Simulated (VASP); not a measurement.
Write the native input for VASP 6.6.1 that does the following.

```
Task                   : single point
Functional             : PBE
Potentials or basis    : VASP PAW PBE potentials, release 64 (Al, Na_pv)
Cutoff                 : 500 eV
k mesh                 : 4 × 4 × 4
Occupations            : fermi-dirac, width 0.1 eV
Spin                   : no spin polarisation
Dipole correction      : no
Further INCAR settings : ALGO = Normal; EDIFF = 1e-06; NBANDS = 20
```

The structure of Na3Al lies in POSCAR:

```
Na3Al
1.0
    4.8622952288      0.0000000000      0.0000000000
    0.0000000000      4.8622952288      0.0000000000
    0.0000000000      0.0000000000      4.8622952288
Al Na
1 3
Direct
    0.0000000000      0.0000000000      0.0000000000
    0.0000000000      0.5000000000      0.5000000000
    0.5000000000      0.0000000000      0.5000000000
    0.5000000000      0.5000000000      0.0000000000
```

The input as run:

INCAR

```
PREC = Accurate ; ENCUT = 500
EDIFF = 1E-6 ; ISMEAR = -1
SIGMA = 0.1 ; LREAL = F
LASPH = T ; NELM = 120
ALGO = Normal ; ISIF = 2
LWAVE = F ; LCHARG = F
GGA = PE ; NBANDS = 20
GGA_COMPAT = F
```

KPOINTS

```
regular mesh
0
Gamma
  4 4 4
```

Potentials or basis: VASP PAW PBE potentials, release 64 (Al, Na_pv).

Command:

```bash
$ cat potpaw_PBE.64/Al/POTCAR potpaw_PBE.64/Na_pv/POTCAR > POTCAR
$ mpirun -np 1 vasp_std > vasp.out
```

Results of the run:

```
Pressure               : 0.0 GPa
Band gap on the k mesh : zero (bands 12 and 13 overlap by 1.92 eV)
```

Run time: 26 s on 1 thread of Intel Xeon 8481C, with other jobs on the host, peak memory 0.2 GiB.
